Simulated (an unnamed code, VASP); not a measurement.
One calculation of Y2Fe, two programs

File INCAR:

```
ALGO = Fast
EDIFF = 1E-7
EDIFFG = -0.04
ENCUT = 600
GGA = PE
IBRION = 2
ISIF = 3
ISMEAR = 0
ISPIN = 2
LASPH = T
LCHARG = F
LMAXMIX = 4
LORBIT = 11
LREAL = F
LWAVE = F
MAGMOM = -0.13 -0.13 2.93
NELM = 150
NSW = 90
PREC = Accurate
SIGMA = 0.1
```

Contents of KPOINTS:

```
k-points
0
Gamma
  6 6 4
```

File POSCAR:

```
Y2Fe
1.0
    4.0102130130      0.0000000000      0.0000000000
   -2.0051065065      3.4729463438      0.0000000000
    0.0000000000      0.0000000000      4.3299642166
Y Fe
2 1
Direct
    0.3333333333      0.6666666667      0.5000000000
    0.6666666667      0.3333333333      0.5000000000
    0.0000000000      0.0000000000      0.0000000000
```

Input for the unnamed code:

```yaml
crystal:
  lattice:
    - [4.010213013, 0.0, 0.0]
    - [-2.0051065065, 3.4729463438, 0.0]
    - [0.0, 0.0, 4.3299642166]
  atoms:
    - { symbol: "Y", position: [0.3333333333, 0.6666666667, 0.5], spin: -0.13 }
    - { symbol: "Y", position: [0.6666666667, 0.3333333333, 0.5], spin: -0.13 }
    - { symbol: Fe, position: [0.0, 0.0, 0.0], spin: 2.93 }
basis:
  ecutwfc: 420
kpoints:
  mp_grid: { grid: [6, 6, 4] }
hamiltonian:
  xc: pbe
scf:
  occupations: { method: gaussian, width: 0.1 }
  lower_state_search: "off"
output:
  forces: true
  stress: true
  eigenvalues: true
  populations: true
magnetization:
  spin_polarized: true
relax:
  adjacent_minimum: "off"
  f_tol: 0.04
  max_steps: 70
  cell: { stress_tol: 0.4 }
```

Alike in both runs: task relaxation of cell and atoms; functional PBE; k mesh 6 × 6 × 4; occupations gaussian, width 0.1 eV; collinear spin.

|  | VASP | unnamed code |
| --- | --- | --- |
| version | VASP 6.6.1 | unnamed code |
| potentials or method | VASP PAW PBE potentials, release 64 (Y_sv, Fe), cutoff 600 eV | scalar-relativistic, plane waves, PAW |
| valence electrons in the cell | 30 | 38 |

VASP gave:

| Item | Value |
| --- | --- |
| gap on the k mesh at the Fermi level, each at its own relaxed structure (eV) | none |
| net moment per atom (μB) | 0.75 |
| size of the moment on the site where the two differ most (μB) | 2.91 |
| relaxed volume (Å³/atom) | 23.27 |
| relaxed length of the cell vector where the two differ most in proportion (Å) | 3.091 |

Problem. What did the unnamed code give for the same quantities?

Solution. gap on the k mesh at the Fermi level, each at its own relaxed structure (eV): none; net moment per atom (μB): 0.76; size of the moment on the site where the two differ most (μB): 3.02; relaxed volume (Å³/atom): 23.31; relaxed length of the cell vector where the two differ most in proportion (Å): 3.103.

Site moments also hang on the region over which each program counts them. A gap of «none» marks a metal or a gap that the smearing closes. VASP's potentials hold 30 valence electrons a cell and the unnamed code's 38, so a difference there can come from the potentials and not from the codes.

The k mesh is coarse, so the values compare programs but aren't converged. Noted on VASP's run: the volume moved by over 15 %.

Time and hardware:

- unnamed code: 66 s of wall time on 1 thread of an Arm Neoverse V2, started by `dft run input.yaml --threads 1 --pin off --max-ram 2560MiB --backend cpu --events-out ev --progress --plain --runs-dir out`.

Each time is that of a single run on a host shared with other jobs, which can slow it. The unnamed code's time covers its whole relaxation, of 13 steps. The unnamed code was a development build.
